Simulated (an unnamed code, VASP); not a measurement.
## InSb in VASP and in the unnamed code

The input INCAR:

```
ALGO = Normal
EDIFF = 1E-8
ENCUT = 400
GGA = CA
GGA_COMPAT = False
ISIF = 2
ISMEAR = -1
LASPH = True
LCHARG = False
LEFG = True
LREAL = False
LWAVE = False
NBANDS = 16
NELM = 120
PREC = Accurate
SIGMA = 0.03
```

File KPOINTS:

```
k-points
0
Gamma
  10 10 10
```

The input POSCAR:

```
InSb
1.0
    0.0000000000      3.2391000000      3.2714910000
    3.2391000000      0.0000000000      3.2714910000
    3.2391000000      3.2391000000      0.0000000000
In Sb
1 1
Direct
    0.0000000000      0.0000000000      0.0000000000
    0.7500000000      0.7500000000      0.7500000000
```

Input for the unnamed code:

```yaml
crystal:
  lattice:
    - [0.0, 3.2391, 3.271491]
    - [3.2391, 0.0, 3.271491]
    - [3.2391, 3.2391, 0.0]
  atoms:
    - { symbol: In, position: [0.0, 0.0, 0.0] }
    - { symbol: Sb, position: [0.75, 0.75, 0.75] }
kpoints:
  mp_grid: { grid: [10, 10, 10] }
scf:
  occupations: { method: fermi_dirac, width: 0.03 }
hamiltonian:
  xc: lda
  pseudopotentials: { kind: all_electron, datasets: crystal }
output:
  forces: true
  stress: true
  eigenvalues: true
  efg: { contact_densities: true }
```

Change from the starting cell: zz strain of +1 %, crystal datasets.

Alike in both runs: task electric field gradients; functional LDA; k mesh 10 × 10 × 10; occupations fermi-dirac, width 0.03 eV; no spin polarisation.

|  | VASP | unnamed code |
| --- | --- | --- |
| version | VASP 6.6.1 | unnamed code |
| potentials or method | VASP PAW LDA potentials, release 64 (In_d, Sb), cutoff 400 eV | all-electron PAW with datasets made for the crystal, scalar-relativistic |

|  | VASP | unnamed code | unnamed code less VASP |
| --- | --- | --- | --- |
| pressure (GPa) | -1.0 | -1.0 | -0.05 |
| traceless stress, the component that is largest in VASP (GPa) | -0.20 | -0.20 | 0.000 |
| size of Vzz on the site where it differs most (V/Å²) | 2.2 | 2.4 | +0.18 |

LDA's correlation is that of Perdew and Zunger in VASP and of Perdew and Wang (1992) in the unnamed code. The unnamed code ran all-electron here, and VASP with PAW potentials.

Neither program's run includes spin-orbit coupling.

How long it took:

|  | VASP | unnamed code |
| --- | --- | --- |
| wall time | not given | 20 s |
| run on | 1 core | 1 thread |
| processor | Intel Xeon 8259CL | Arm Neoverse V1 |
| launch command | `mpirun -np 1 vasp_std > vasp.out` | `dft run input.yaml --threads 1 --pin off --max-ram 3072MiB --backend cpu --events-out ev --progress --plain --runs-dir out` |

Each run was timed once on a host shared with other jobs, which can slow it. A time includes anything else that the run computed. The unnamed code was a development build. These times show the scale of the cost.
